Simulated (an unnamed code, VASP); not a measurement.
# One calculation of GeSe2, two programs

```
Ge Se
1.0
     3.58792    0.00000    0.00000
    -1.79396    3.10723    0.00000
     0.00000    0.00000   32.00000
Ge Se
1 2
Direct
  0.00000 0.00000 0.50000
  0.33333 0.66667 0.54749
  0.66667 0.33333 0.45251
```

Alike in both runs: functional PBE; dispersion D3(BJ); k mesh 12 × 12 × 1; occupations gaussian, width 0.1 eV; no spin polarisation.

The unnamed code relaxed the structure, and its values are those at the end. VASP's run is a single point on that final structure, the one shown.

```csv
,VASP,unnamed code
version,VASP 6.6.1,unnamed code
potentials or method,"VASP PAW PBE potentials, release 64 (Ge_d, Se), cutoff 410 eV","scalar-relativistic, plane waves, PAW"
valence electrons in the cell,26,46
```

|  | VASP | unnamed code | unnamed code less VASP |
| --- | --- | --- | --- |
| gap on the k mesh at the Fermi level (eV) | none | none | - |
| rms of the force components (eV/Å) | 0.010 | 0.000 | -0.0095 |

A gap of «none» marks a metal or a gap that the smearing closes. VASP's potentials hold 26 valence electrons a cell and the unnamed code's 46, so a difference there can come from the potentials and not from the codes.

Run times:

- unnamed code: 23 s of wall time on 2 threads of an Arm Neoverse V2, started by `dft run input.yaml --threads 2 --pin off --max-ram 5120MiB --backend cpu --events-out ev --progress --plain --runs-dir out`.

Each run was timed once on a host shared with other jobs, which can slow it. The unnamed code's time covers its whole relaxation, of 4 steps. The unnamed code was a development build. These times show the scale of the cost.
